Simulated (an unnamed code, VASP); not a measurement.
## One calculation of TiO2, two programs

The input INCAR:

```
PREC = Accurate
ENCUT = 520
EDIFF = 1E-7
ISMEAR = 0
SIGMA = 0.02
LREAL = F
LASPH = T
NELM = 150
ALGO = Normal
ISIF = 2
LWAVE = F
LCHARG = F
LMAXMIX = 4
LDAU = T
LDAUTYPE = 2
LDAUL = 2 -1
LDAUU = 8 0
LDAUJ = 0 0
LDAUPRINT = 1
GGA = PS
NBANDS = 60
```

Contents of KPOINTS:

```
Automatic mesh
0
Gamma
  6 4 6
```

POSCAR

```
TiO2
1.0
    4.5785777549      0.0000000000      0.0000000000
    0.0000000000      5.5732490131      0.0000000000
    0.0000000000      0.0000000000      4.9240090749
Ti O
4 8
Direct
    0.0000000000      0.1772768973      0.2500000000
    0.5000000000      0.3227231027      0.7500000000
    0.0000000000      0.8227231027      0.7500000000
    0.5000000000      0.6772768973      0.2500000000
    0.2711338476      0.3805140688      0.4190141064
    0.2288661524      0.1194859312      0.9190141064
    0.7711338476      0.1194859312      0.5809858936
    0.7288661524      0.3805140688      0.0809858936
    0.7288661524      0.6194859312      0.5809858936
    0.7711338476      0.8805140688      0.0809858936
    0.2288661524      0.8805140688      0.4190141064
    0.2711338476      0.6194859312      0.9190141064
```

Input for the unnamed code:

```yaml
crystal:
  lattice:
    - [4.5785777549, 0.0, 0.0]
    - [0.0, 5.5732490131, 0.0]
    - [0.0, 0.0, 4.9240090749]
  atoms:
    - { symbol: Ti, position: [0.0, 0.1772768973, 0.25] }
    - { symbol: Ti, position: [0.5, 0.3227231027, 0.75] }
    - { symbol: Ti, position: [0.0, 0.8227231027, 0.75] }
    - { symbol: Ti, position: [0.5, 0.6772768973, 0.25] }
    - { symbol: O, position: [0.2711338476, 0.3805140688, 0.4190141064] }
    - { symbol: O, position: [0.2288661524, 0.1194859312, 0.9190141064] }
    - { symbol: O, position: [0.7711338476, 0.1194859312, 0.5809858936] }
    - { symbol: O, position: [0.7288661524, 0.3805140688, 0.0809858936] }
    - { symbol: O, position: [0.7288661524, 0.6194859312, 0.5809858936] }
    - { symbol: O, position: [0.7711338476, 0.8805140688, 0.0809858936] }
    - { symbol: O, position: [0.2288661524, 0.8805140688, 0.4190141064] }
    - { symbol: O, position: [0.2711338476, 0.6194859312, 0.9190141064] }
basis:
  ecutwfc: 420
kpoints:
  mp_grid: { grid: [6, 4, 6] }
hamiltonian:
  xc: pbesol
  hubbard: { sites: [{ species: Ti, l: d, u_eff: 8.0 }], double_counting: fll }
scf:
  occupations: { method: gaussian, width: 0.02 }
  eigensolver: { kind: davidson }
output:
  forces: true
  eigenvalues: true
  stress: true
```

Alike in both runs: task single point; functional PBEsol; k mesh 6 × 4 × 6; occupations gaussian, width 0.02 eV; no spin polarisation; Hubbard terms Ti d U = 8.0 eV.

|  | VASP | unnamed code |
| --- | --- | --- |
| version | VASP 6.6.1 | unnamed code |
| potentials or method | VASP PAW PBE potentials, release 64 (Ti_sv, O) | scalar-relativistic, plane waves, PAW |
| plane-wave cutoff (eV) | 520 | 420 |
| valence electrons in the cell | 96 | 96 |

The unnamed code gave:

| Item | Value |
| --- | --- |
| gap on the k mesh at the Fermi level (eV) | 3.54 |
| pressure (GPa) | 1.1 |
| traceless stress, the component that is largest in VASP (GPa) | -2.03 |
| rms of the force components (eV/Å) | 0.373 |

Q: What did VASP give for the same quantities?

A: gap on the k mesh at the Fermi level (eV): 3.59; pressure (GPa): 9.4; traceless stress, the component that is largest in VASP (GPa): -3.31; rms of the force components (eV/Å): 0.662.

VASP's potentials were made for PBE, not for PBEsol. The programs project onto different local orbitals, so the same U acts differently, and such runs can settle in different states. Atom by atom the forces differ by 0.293 eV/Å (rms over components).

Time and hardware:

- unnamed code: 52 s of wall time on 2 threads of an Intel Xeon at 2.5 GHz (Skylake/Cascade Lake), started by `dft run input.yaml --threads 2 --pin off --max-ram 5120MiB --backend cpu --events-out ev --progress --plain --runs-dir out`.

Each time is that of a single run on a shared host, so it is rough. A run may also have computed things that aren't shown. The unnamed code was a development build. These times show the scale of the cost.
